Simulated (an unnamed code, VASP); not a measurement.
# Two plane-wave programs on Ca3SbP

INCAR

```
ALGO = Normal
EDIFF = 1E-7
ENCUT = 520
ISIF = 2
ISMEAR = 0
LASPH = True
LCHARG = True
LELF = True
LREAL = False
LVHAR = True
LWAVE = False
NBANDS = 28
NELM = 100
PREC = Accurate
SIGMA = 0.05
```

File KPOINTS:

```
k-points
0
Gamma
  6 6 6
```

The input POSCAR:

```
Ca3SbP
1.0
    5.3393199531      0.0000000000      0.0000000000
    0.0000000000      5.3393199531      0.0000000000
    0.0000000000      0.0000000000      5.3393199531
Ca Sb P
3 1 1
Direct
   -0.0114827719      0.5000000000      0.5000000000
    0.4542997981      0.0000000000      0.5000000000
    0.4542997981      0.5000000000      0.0000000000
    0.0351054686      0.0000000000      0.0000000000
    0.4951220023      0.5000000000      0.5000000000
```

Input for the unnamed code:

```yaml
crystal:
  lattice:
    - [5.3393199531, 0.0, 0.0]
    - [0.0, 5.3393199531, 0.0]
    - [0.0, 0.0, 5.3393199531]
  atoms:
    - { symbol: Ca, position: [-0.0114827719, 0.5, 0.5] }
    - { symbol: Ca, position: [0.4542997981, 0.0, 0.5] }
    - { symbol: Ca, position: [0.4542997981, 0.5, 0.0] }
    - { symbol: Sb, position: [0.0351054686, 0.0, 0.0] }
    - { symbol: P, position: [0.4951220023, 0.5, 0.5] }
basis:
  ecutwfc: 420
kpoints:
  mp_grid: { grid: [6, 6, 6] }
hamiltonian:
  xc: lda
scf:
  occupations: { method: gaussian, width: 0.05 }
output:
  forces: true
  stress: true
  eigenvalues: true
```

Change from the starting cell: mode 1 frozen in at -0.240 Å, equal normal strain along x, y and z +0.0167.

Alike in both runs: task single point; functional LDA; k mesh 6 × 6 × 6; occupations gaussian, width 0.05 eV; no spin polarisation.

|  | VASP | unnamed code |
| --- | --- | --- |
| version | VASP 6.6.1 | unnamed code |
| potentials or method | VASP PAW LDA potentials, release 64 (Ca_sv, Sb, P) | scalar-relativistic, plane waves, PAW |
| plane-wave cutoff (eV) | 520 | 420 |
| valence electrons in the cell | 40 | 50 |

```tsv
	VASP	unnamed code	unnamed code less VASP
gap on the k mesh at the Fermi level (eV)	0.81	0.82	+0.007
least direct gap on the mesh (eV)	0.81	0.82	+0.007
pressure (GPa)	-1.4	-1.6	-0.14
traceless stress, the component that is largest in VASP (GPa)	0.79	0.79	-0.001
rms of the force components (eV/Å)	0.026	0.028	+0.0017
```

LDA's correlation is that of Perdew and Zunger in VASP and of Perdew and Wang (1992) in the unnamed code. Atom by atom the forces differ by 0.004 eV/Å (rms over components). VASP's potentials hold 40 valence electrons a cell and the unnamed code's 50, so a difference there can come from the potentials and not from the codes.

Neither program's run includes spin-orbit coupling.

Run times:

- unnamed code: 20 s of wall time on 1 thread of an Arm Neoverse V1, started by `dft run input.yaml --threads 1 --pin off --max-ram 2048MiB --backend cpu --events-out ev --progress --plain --runs-dir out`.

Each run was timed once on a host shared with other jobs, which can slow it. A run may also have computed things that aren't shown. The unnamed code was a development build.
